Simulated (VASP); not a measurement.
# Fe (Im-3m) in VASP: single point with PBE

Aim: the single point of Fe with PBE.

Program: VASP 6.6.1. These are calculated values, not measurements. Logs are shortened: lines on timing, memory, paths and dates and some standing lists are left out, and cuts for length are marked.

## Step 1: The cell of the first run

It takes space group Im-3m (No. 229, cubic). Conventional cell: a = 2.759 Å, b = 2.759 Å, c = 2.759 Å, α = 90.00°, β = 90.00°, γ = 90.00°. Fe (site symmetry m-3m) has 14 Fe at 2.39 to 2.76 Å within 3.2 Å.

## Step 2: Single point, PBE

The input, INCAR:

```
SYSTEM = Fe
PREC = Accurate
ENCUT = 600
EDIFF = 1E-6
ISMEAR = -1
SIGMA = 0.1
LREAL = .False.
LASPH = .True.
NELM = 120
ALGO = Normal
ISIF = 2
LWAVE = .False.
LCHARG = .False.
GGA = PE
NBANDS = 10
GGA_COMPAT = .False.
```

The input, KPOINTS:

```
Automatic mesh
0
Gamma
  4 4 4
  0 0 0
```

The input, POSCAR:

```
Fe
1.0
    1.3797434168      1.3797434168      1.3797434168
   -1.3797434168      1.3797434168      1.3797434168
   -1.3797434168     -1.3797434168      1.3797434168
Fe
1
Direct
    0.0000000000      0.0000000000      0.0000000000
```

Potentials or basis: VASP PAW PBE potentials, release 64 (Fe).

Launch:

```
> cat potpaw_PBE.64/Fe/POTCAR > POTCAR
> mpirun -np 1 vasp_std > vasp.out
```

OUTCAR:

```text
SYSTEM = Fe
   PREC = Accurate
   ENCUT = 600
   EDIFF = 1E-6
   ISMEAR = -1
   LREAL = .False.
   LASPH = .True.
   NELM = 120
   ISIF = 2
   GGA = PE

 ion  position               nearest neighbor table
   1  0.000  0.000  0.000-

  LATTYP: Found a body centered cubic cell.
 ALAT       =     2.7594868336

  Lattice vectors:

 A1 = (   1.3797434168,  -1.3797434168,  -1.3797434168)
 A2 = (   1.3797434168,   1.3797434168,   1.3797434168)
 A3 = (  -1.3797434168,  -1.3797434168,   1.3797434168)

Analysis of symmetry for initial positions (statically):
=====================================================================
 Subroutine PRICEL returns:
 Original cell was already a primitive cell.

 Routine SETGRP: Setting up the symmetry group for a
 body centered cubic supercell.

 Subroutine GETGRP returns: Found 48 space group operations
 (whereof 48 operations were pure point group operations)
 out of a pool of 48 trial point group operations.

The static configuration has the point symmetry O_h .

Analysis of symmetry for dynamics (positions and initial velocities):
=====================================================================
 Subroutine PRICEL returns:
 Original cell was already a primitive cell.

 Routine SETGRP: Setting up the symmetry group for a
 body centered cubic supercell.

 Subroutine GETGRP returns: Found 48 space group operations
 (whereof 48 operations were pure point group operations)
 out of a pool of 48 trial point group operations.

The dynamic configuration has the point symmetry O_h .

 Subroutine INISYM returns: Found 48 space group operations
 (whereof 48 operations are pure point group operations),
 and found     1 'primitive' translations

----------------------------------------------------------------------------------------

                                     Primitive cell

  volume of cell :      10.5064

  direct lattice vectors                    reciprocal lattice vectors
     1.379743417  1.379743417  1.379743417     0.362386219  0.000000000  0.362386219
    -1.379743417  1.379743417  1.379743417    -0.362386219  0.362386219  0.000000000
    -1.379743417 -1.379743417  1.379743417     0.000000000 -0.362386219  0.362386219

  length of vectors
     2.389785699  2.389785699  2.389785699     0.512491506  0.512491506  0.512491506

  position of ions in fractional coordinates (direct lattice)
     0.000000000  0.000000000  0.000000000

  ion indices of the primitive-cell ions
   primitive index   ion index
                 1           1

----------------------------------------------------------------------------------------

 KPOINTS: Automatic mesh

Automatic generation of k-mesh.
 Grid dimensions read from file:
 generate k-points for:    4    4    4

 Generating k-lattice:

  Cartesian coordinates                     Fractional coordinates (reciprocal lattice)
     0.090596555  0.000000000  0.090596555     0.250000000  0.000000000  0.000000000
    -0.090596555  0.090596555  0.000000000     0.000000000  0.250000000  0.000000000
     0.000000000 -0.090596555  0.090596555     0.000000000  0.000000000  0.250000000

  Length of vectors
     0.128122876  0.128122876  0.128122876

  Shift w.r.t. Gamma in fractional coordinates (k-lattice)
     0.000000000  0.000000000  0.000000000

 Subroutine IBZKPT returns following result:
 ===========================================

 Found      8 irreducible k-points:

 Following reciprocal coordinates:
            Coordinates               Weight
  0.000000  0.000000  0.000000      1.000000
  0.250000  0.000000  0.000000     12.000000
  0.500000  0.000000  0.000000      6.000000
  0.500000  0.250000  0.000000     24.000000
  0.250000  0.250000  0.250000      6.000000
  0.500000  0.250000  0.250000     12.000000
  0.250000 -0.250000  0.250000      2.000000
  0.500000  0.500000  0.500000      1.000000
   k-points           NKPTS =      8   k-points in BZ     NKDIM =      8   number of bands    NBANDS=     10
   number of dos      NEDOS =    301   number of ions     NIONS =      1
   total plane-waves  NPLWV =   8000
   dimension x,y,z NGX =    20 NGY =   20 NGZ =   20
   dimension x,y,z NGXF=    40 NGYF=   40 NGZF=   40
   ions per type =               1
   NGX,Y,Z   is equivalent  to a cutoff of  13.91, 13.91, 13.91 a.u.
   NGXF,Y,Z  is equivalent  to a cutoff of  27.83, 27.83, 27.83 a.u.
 SYSTEM =  Fe
   PREC   = accura    normal or accurate (medium, high low for compatibility)
   ISTART =      0    job   : 0-new  1-cont  2-samecut
   ICHARG =      2    charge: 1-file 2-atom 10-const
   ISPIN  =      1    spin polarized calculation?
   LNONCOLLINEAR =      F non collinear calculations
   LSORBIT =      F    spin-orbit coupling
   LASPH  =      T    aspherical Exc in radial PAW
   ENCUT  =  600.0 eV  44.10 Ry    6.64 a.u.   4.77  4.77  4.77*2*pi/ulx,y,z
   NELM   =    120;   NELMIN=  2; NELMDL= -5     # of ELM steps
   EDIFF  = 0.1E-05   stopping-criterion for ELM
   LREAL  =      F    real-space projection
   EDIFFG = 0.1E-04   stopping-criterion for IOM
   NSW    =      0    number of steps for IOM
   IBRION =     -1    ionic relax: 0-MD 1-quasi-New 2-CG
   NFREE  =      0    steps in history (QN), initial steepest desc. (CG)
   ISIF   =      2    stress and relaxation
   ISYM   =      2    0-nonsym 1-usesym 2-fastsym
   POTIM  = 0.5000    time-step for ionic-motion
   TEBEG  =    0.0;   TEEND  =   0.0 temperature during run
   PSTRESS=    0.0 pullay stress
   NELECT =       8.0000    total number of electrons
   NUPDOWN=      -1.0000    fix difference up-down
   EMIN   =  10.00;   EMAX   =-10.00  energy-range for DOS
   EFERMI =   0.00;   METHOD = LEGACY
   ISMEAR =    -1;   SIGMA  =   0.10  broadening in eV -4-tet -1-fermi 0-gaus
   EFERMI_NEDOS =   21; number of points for ismear=-14 and -15
   IALGO  =     38    algorithm
   IMIX   =      4    mixing-type and parameters
     AMIX     =   0.40;   BMIX     =  1.00
     AMIX_MAG =   1.60;   BMIX_MAG =  1.00
  volume/ion in A,a.u.               =      10.51        70.90
  Fermi-wavevector in a.u.,A,eV,Ry     =   1.494926  2.825001 30.406370  2.234805
  Thomas-Fermi vector in A             =   2.607137
   LORBIT       =      0    0 simple, 1 ext, 2 COOP (PROOUT), +10 PAW based schemes
   GGA     = PE    functional components
   LHFCALC =     F    Hartree Fock is set to
   AEXX    =    0.0000 exact exchange contribution
   IVDW    =     0    specifies the selected vdW correction
   LEPSILON=     F    determine dielectric tensor
   LRPA    =     F    only Hartree local field effects (RPA)
 non-spin polarized calculation
  energy-cutoff  :      600.00
  volume of cell :       10.51
 maximum number of plane-waves:       370
 NGX is ok and might be reduce to    20
   NGX =  9   NGY =  9   NGZ =  9

 number of electron       7.9999995 magnetization

 Free energy of the ion-electron system (eV)
  ---------------------------------------------------
  ext. energy  EPLUGINS =         0.00000000
  ---------------------------------------------------
  free energy    TOTEN  =        -7.79401189 eV

  energy without entropy =       -7.67934377  energy(sigma->0) =       -7.73667783

 E-fermi :   6.8071     XC(G=0): -13.5805

 val. band max:        6.6915342076   @ k =   0.5000   0.2500   0.0000
 cond. band min:       6.8469471572   @ k =   0.5000   0.0000   0.0000
 fundamental gap:      0.1554129495
 Fermi energy:         6.8071157705

 k-point     1 :       0.0000    0.0000    0.0000
  band No.  band energies     occupation
      1      -2.1623      2.00000
      2       5.1202      2.00000
      3       5.1202      2.00000
      4       5.1202      2.00000
      5       6.8605      0.73934
      6       6.8605      0.73929
      7      32.3404      0.00000
      8      32.3404      0.00000
      9      32.3404      0.00000
     10      38.1320      0.00000

 k-point     2 :       0.2500    0.0000    0.0000
  band No.  band energies     occupation
      1       0.2681      2.00000
      2       4.4321      2.00000
      3       4.8699      2.00000
      4       6.5530      1.85393
      5       6.5912      1.79298
      6       6.9508      0.38412
      7      23.6629      0.00000
      8      28.7576      0.00000
      9      31.8636      0.00000
     10      32.7631      0.00000

 k-point     3 :       0.5000    0.0000    0.0000
  band No.  band energies     occupation
      1       1.9265      2.00000
      2       3.8009      2.00000
      3       6.8469      0.80344
      4       7.1171      0.08623
      5       7.2191      0.03196
      6       8.2942      0.00000
      7      15.3932      0.00000
      8      25.7017      0.00000
      9      28.4497      0.00000
     10      31.6052      0.00000

 k-point     4 :       0.5000    0.2500    0.0000
  band No.  band energies     occupation
      1       2.8628      2.00000
      2       3.8382      2.00000
      3       4.4660      2.00000
      4       6.6915      1.52114
      5       7.2486      0.02390
      6      10.0371      0.00000
      7      18.7936      0.00000
      8      19.8450      0.00000
      9      27.7239      0.00000
     10      34.3613      0.00000

 k-point     5 :       0.2500    0.2500    0.2500
  band No.  band energies     occupation
      1       2.0154      2.00000
      2       4.4433      2.00000
      3       5.5834      1.99999
      4       5.5834      1.99999
      5       6.5065      1.90574
      6       8.1046      0.00000
      7      25.1139      0.00000
      8      25.1139      0.00000
      9      25.2497      0.00000
     10      27.8983      0.00000

 k-point     6 :       0.5000    0.2500    0.2500
  band No.  band energies     occupation
      1       2.8585      2.00000
      2       3.4653      2.00000
      3       5.5142      2.00000
      4       6.2741      1.99036
      5       8.1320      0.00000
      6      12.6446      0.00000
      7      15.7301      0.00000
      8      21.6145      0.00000
      9      25.0056      0.00000
     10      30.7417      0.00000

 k-point     7 :       0.2500   -0.2500    0.2500
  band No.  band energies     occupation
      1       3.8403      2.00000
      2       3.8403      2.00000
      3       3.8403      2.00000
      4       7.1639      0.05491
      5       7.1639      0.05490
      6      16.2803      0.00000
      7      16.2803      0.00000
      8      16.2803      0.00000
      9      18.8672      0.00000
     10      47.0872      0.00000

 k-point     8 :       0.5000    0.5000    0.5000
  band No.  band energies     occupation
      1       2.1822      2.00000
      2       2.1823      2.00000
      3       7.9723      0.00002
      4       7.9723      0.00002
      5       7.9723      0.00002
      6      17.3164      0.00000
      7      17.3164      0.00000
      8      17.3164      0.00000
      9      23.6309      0.00000
     10      23.6309      0.00000

------------------------ aborting loop because EDIFF is reached ----------------------------------------

  FORCE on cell =-STRESS in cart. coord.  units (eV):
  Direction    XX          YY          ZZ          XY          YZ          ZX
  --------------------------------------------------------------------------------------
  -------------------------------------------------------------------------------------
  Total        0.0540623      0.0540623      0.0540623      0.0000000      0.0000000      0.0000000
  in kB        8.2442285      8.2442285      8.2442285      0.0000000      0.0000000      0.0000000
  external PRESSURE =       8.2442285 kB  Pullay stress =       0.0000000 kB

 VOLUME and BASIS-vectors are now :
 -----------------------------------------------------------------------------
  energy-cutoff  :      600.00
  volume of cell :       10.51
      direct lattice vectors                 reciprocal lattice vectors
     1.379743417  1.379743417  1.379743417     0.362386219  0.000000000  0.362386219
    -1.379743417  1.379743417  1.379743417    -0.362386219  0.362386219  0.000000000
    -1.379743417 -1.379743417  1.379743417     0.000000000 -0.362386219  0.362386219

 POSITION                                       TOTAL-FORCE (eV/Angst)
 -----------------------------------------------------------------------------------
      0.00000      0.00000      0.00000        -0.000000     -0.000000     -0.000000
 -----------------------------------------------------------------------------------
    total drift:                               -0.000000      0.000000      0.000000

  FREE ENERGIE OF THE ION-ELECTRON SYSTEM (eV)
  ---------------------------------------------------
  free  energy   TOTEN  =        -7.7940118879 eV

  energy  without entropy=       -7.6793437688  energy(sigma->0) =       -7.73667783
```

It took 1.8 s on 1 thread of Intel Xeon 6975P-C (Granite Rapids), shared host; peak memory 0.12 GiB.

Results:

```
Free energy            : -7.7940 eV
Pressure               : 0.8 GPa
Band gap on the k mesh : zero (band 4 reaches 7.97 eV, above the bottom of band 5 at 6.51 eV)
```

Levels at points of the mesh, in eV from the Fermi level:
```csv
k point,band 2,band 3,band 4,band 5,band 6,band 7
"(0.00, 0.00, 0.00)",-1.69,-1.69,-1.69,0.05,0.05,25.53
"(0.50, 0.00, 0.00)",-3.01,0.04,0.31,0.41,1.49,8.59
"(0.50, 0.50, 0.50)",-4.62,1.17,1.17,1.17,10.51,10.51
```

Caveat: the k points lie up to 0.81 Å⁻¹ apart; the run has no spin polarisation.
